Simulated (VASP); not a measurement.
**Ga2O3: single point with PBE**

Ga2O3:

```
Ga O
1.0
     2.49226    1.43891    4.48064
    -2.49226    1.43891    4.48064
     0.00000   -2.87782    4.48064
Ga O
4 6
Direct
  0.35541 0.35541 0.35541
  0.14459 0.14459 0.14459
  0.64459 0.64459 0.64459
  0.85541 0.85541 0.85541
  0.55362 0.94638 0.25000
  0.25000 0.55362 0.94638
  0.94638 0.25000 0.55362
  0.44638 0.05362 0.75000
  0.75000 0.44638 0.05362
  0.05362 0.75000 0.44638
```

```json
{"Program": "VASP 6.6.1", "Task": "single point", "Functional": "PBE", "Potentials or basis": "VASP PAW PBE potentials, release 64 (Ga_d, O)", "Cutoff": "520 eV", "k mesh": "6 × 6 × 6", "Occupations": "fermi-dirac, width 0.02 eV", "Spin": "no spin polarisation", "Dipole correction": "no", "Further INCAR settings": "ALGO = Normal; EDIFF = 1e-06; NBANDS = 55"}
```

| Property | Result |
| --- | --- |
| Pressure | 10.5 GPa |
| Largest force | 0.073 eV/Å |
| Band gap on the k mesh | 2.85 eV (least direct gap 3.10 eV) |

Forces on the atoms (eV/Å):
```
Ga   0.000  0.000  0.073
Ga   0.000  0.000 -0.073
Ga   0.000  0.000 -0.073
Ga   0.000  0.000  0.073
O   -0.018  0.000  0.000
O    0.009 -0.016  0.000
O    0.009  0.016  0.000
O    0.018  0.000  0.000
O   -0.009  0.016  0.000
O   -0.009 -0.016  0.000
```

Stress tensor (GPa, compression positive):
```
10.90  0.00  0.00
 0.00 10.90  0.00
 0.00  0.00  9.63
```

Levels at points of the mesh, in eV from the valence-band top:
| k point | band 40 | band 41 | band 42 | band 43 | band 44 | band 45 | band 46 | band 47 | band 48 | band 49 |
| --- | --- | --- | --- | --- | --- | --- | --- | --- | --- | --- |
| (0.00, 0.00, 0.00) | -0.34 | -0.31 | -0.31 | -0.25 | -0.25 | 2.85 | 6.71 | 6.87 | 8.96 | 10.17 |
| (0.50, 0.00, 0.00) | -1.20 | -0.99 | -0.99 | -0.15 | -0.15 | 6.43 | 6.43 | 6.78 | 6.78 | 9.95 |
| (0.50, 0.50, 0.00) | -1.03 | -0.86 | -0.70 | -0.25 | -0.15 | 6.58 | 6.78 | 7.64 | 7.75 | 8.77 |
| (0.50, 0.50, 0.50) | -1.48 | -0.30 | -0.30 | -0.30 | -0.30 | 5.90 | 5.90 | 7.89 | 7.89 | 9.53 |

It took 110 s on 1 thread of AMD EPYC 9R45 96-Core Processor (Zen 5), on a shared host, peak memory 0.27 GiB.

Caveat: the cell stands under pressure. A hybrid or GW would open this gap; PBE tends to underestimate it.
